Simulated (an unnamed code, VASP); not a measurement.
Two plane-wave programs on SnS

```
Sn S
1.0
    11.20000    0.00000    0.00000
     0.00000    3.98700    0.00000
     0.00000    0.00000    4.33400
Sn S
4 4
Cartesian
  9.8627 2.9903 3.8148
  6.9373 0.9968 1.6478
  4.2627 2.9903 2.6862
  1.3373 0.9968 0.5192
  1.6710 2.9903 2.2567
  3.9290 0.9968 0.0897
  7.2710 2.9903 4.2443
  9.5290 0.9968 2.0773
```

Alike in both runs: task relaxation of cell and atoms; functional PBE; dispersion D4; k mesh 3 × 7 × 6; occupations fermi-dirac, width 0.05 eV; no spin polarisation.

```csv
,VASP,unnamed code
version,VASP 6.6.1,unnamed code
potentials or method,"VASP PAW PBE potentials, release 64 (Sn_d, S)",unnamed-code PAW
plane-wave cutoff (eV),500,420
valence electrons in the cell,80,80
```

```csv
,VASP,unnamed code,unnamed code less VASP
"gap on the k mesh at the Fermi level, each at its own relaxed structure (eV)",0.85,0.86,+0.011
relaxed volume (Å³/atom),23.78,23.82,+0.038
relaxed cell length with the largest relative difference (Å),3.991,4.000,+0.0090
```

Noted on the unnamed code's run: odd divisions of the mesh miss points on the zone boundary, where band edges often lie, so the gap on the mesh can be too wide; the plane-wave basis is chosen anew once the cell has moved, so the energies of steps on either side of that aren't comparable.

Time and hardware:

- unnamed code: 93 s of wall time on 2 threads of an Arm Neoverse V1, started by `dft run input.yaml --threads 2 --pin off --max-ram 5120MiB --backend cpu --events-out ev --progress --plain --runs-dir out`.

Each time is that of a single run on a host shared with other jobs, which can slow it. The unnamed code's time covers its whole relaxation, of 8 steps. The unnamed code was a development build.
